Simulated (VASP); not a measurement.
K2IBr: single point with PBEsol

Crystal: K2IBr.

```
Br I K
1.0
     2.41827    1.39619    7.91989
    -2.41827    1.39619    7.91989
     0.00000   -2.79238    7.91989
Br I K
1 1 2
Direct
  0.00000 0.00000 0.00000
  0.50000 0.50000 0.50000
  0.25590 0.25590 0.25590
  0.74410 0.74410 0.74410
```

```json
{
  "Program": "VASP 6.6.1",
  "Task": "single point",
  "Functional": "PBEsol",
  "Potentials or basis": "VASP PAW PBE potentials, release 64 (Br, I, K_sv)",
  "Cutoff": "500 eV",
  "k mesh": "4 × 4 × 4",
  "Occupations": "fermi-dirac, width 0.2 eV",
  "Spin": "no spin polarisation",
  "Dipole correction": "no",
  "Further INCAR settings": "ALGO = Normal; EDIFF = 1e-06; NBANDS = 24"
}
```

The pressure is -0.3 GPa and the largest force is 0.014 eV/Å. The band gap on the k mesh is 3.69 eV.

Forces in eV/Å, atoms in the order of the input:
```
Br   0.000  0.000  0.000
I    0.000  0.000  0.000
K    0.000  0.000 -0.014
K    0.000  0.000  0.014
```

Levels at points of the mesh, in eV from the valence-band top:
```
           k point  band 12  band 13  band 14  band 15  band 16  band 17  band 18  band 19  band 20  band 21
(0.00, 0.00, 0.00)    -0.91    -0.91    -0.29     0.00     0.00     3.69     5.57     6.66     6.66     6.73
(0.50, 0.00, 0.00)    -1.10    -1.05    -0.99    -0.58    -0.27     5.65     5.78     6.40     6.89     7.27
(0.50, 0.50, 0.00)    -1.26    -0.99    -0.75    -0.46    -0.27     4.97     5.54     6.02     7.42     8.14
(0.50, 0.50, 0.50)    -0.89    -0.89    -0.86    -0.04    -0.04     4.79     5.05     6.24     6.95     7.30
```

Run time: 5.1 min on 1 thread of Intel Xeon 8481C, on a shared host, peak memory 0.53 GiB.

Caveat: the PAW data sets were made with another functional, which shifts forces and pressure a little; spin-orbit coupling is left out, which moves the levels of the heavy elements. A k mesh can miss the band edges.
